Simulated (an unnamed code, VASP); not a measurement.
## One calculation of NbCrS6, two programs

File INCAR:

```
PREC = Accurate
ENCUT = 500
EDIFF = 1E-6
ISMEAR = 1
SIGMA = 0.2443
LREAL = False
LASPH = True
NELM = 120
ALGO = Normal
ISIF = 2
LWAVE = False
LCHARG = False
GGA = PE
NBANDS = 40
GGA_COMPAT = False
```

File KPOINTS:

```
regular mesh
0
Gamma
  7 7 7
```

POSCAR

```
NbCrS6
1.0
    0.0000000000      6.6385990000      0.0000000000
    6.6385990000      0.0000000000      0.0000000000
    3.3193000000      3.3193000000     -5.0644450000
Nb Cr S
1 1 6
Direct
    0.0000000000      0.0000000000      0.0000000000
    0.5000000000      0.5000000000      0.0000000000
    0.2440000000      0.2440000000      0.0000000000
    0.2440000000      0.7560000000      0.0000000000
    0.7560000000      0.7560000000      0.0000000000
    0.7560000000      0.2440000000      0.0000000000
    0.2160000000      0.2160000000      0.5680000000
    0.7840000000      0.7840000000      0.4320000000
```

Input for the unnamed code:

```yaml
crystal:
  lattice:
    - [0.0, 6.638599, 0.0]
    - [6.638599, 0.0, 0.0]
    - [3.3193, 3.3193, -5.064445]
  atoms:
    - { symbol: Nb, position: [0.0, 0.0, 0.0] }
    - { symbol: Cr, position: [0.5, 0.5, 0.0] }
    - { symbol: S, position: [0.244, 0.244, 0.0] }
    - { symbol: S, position: [0.244, 0.756, 0.0] }
    - { symbol: S, position: [0.756, 0.756, 0.0] }
    - { symbol: S, position: [0.756, 0.244, 0.0] }
    - { symbol: S, position: [0.216, 0.216, 0.568] }
    - { symbol: S, position: [0.784, 0.784, 0.432] }
  symmetry: { tolerance: 0.0003 }
kpoints:
  mp_grid: { grid: [7, 7, 7], shift: [0, 0, 0] }
  band_path:
    path:
      - [0.0, 0.0, 0.0]
      - [0.5, 0.5, 0.5]
      - [0.5, 0.5, 0.25]
      - [0.0, 0.5, 0.0]
      - [0.0, 0.0, 0.0]
      - [0.0, 0.0, -0.5]
      - [0.0, 0.28521736, -0.35739132]
      - [0.0, 0.71478264, 0.35739132]
      - [0.0, 0.0, 0.0]
      - [0.5, 0.5, 0.5]
      - [0.28521736, 0.71478264, 0.5]
    npoints: 6
magnetization:
  spin_polarized: false
scf:
  occupations: { method: cold, width: 0.2443 }
  lower_state_search: "off"
  max_iter: 200
hamiltonian:
  pseudopotentials: { kind: paw }
  xc: pbe
basis:
  ecutwfc: 420
  fft_grid_basis: typed
output:
  forces: true
  stress: true
  eigenvalues: true
  bader: true
  populations: true
  elf: true
  write_potential: true
  volumetric_format: npy
  dos:
    e_range: [-12, 8]
    de: 0.05
    projected: { site_lists: { Cr: [Cr], Nb: [Nb], S: [S] } }
checkpoint:
  read: saved_state
```

Alike in both runs: task single point; functional PBE; k mesh 7 × 7 × 7; no spin polarisation.

```csv
,VASP,unnamed code
version,VASP 6.6.1,unnamed code
potentials or method,"VASP PAW PBE potentials, release 64 (Nb_sv, Cr_pv, S)",PAW plane waves
plane-wave cutoff (eV),500,420
occupations,"methfessel-paxton of order 1, width 0.2443 eV","cold, width 0.2443 eV"
valence electrons in the cell,61,63
```

VASP gave:

```
pressure (GPa)                                                : 1.1
traceless stress, the component that is largest in VASP (GPa) : 3.48
rms of the force components (eV/Å)                            : 1.927
```

**Question.** Which values does the unnamed code return?

**Answer.** Pressure (GPa): 1.3; traceless stress, the component that is largest in VASP (GPa): 3.56; rms of the force components (eV/Å): 1.948.

Atom by atom the forces differ by 0.021 eV/Å (rms over components). VASP's potentials hold 61 valence electrons a cell and the unnamed code's 63, so a difference there can come from the potentials and not from the codes.
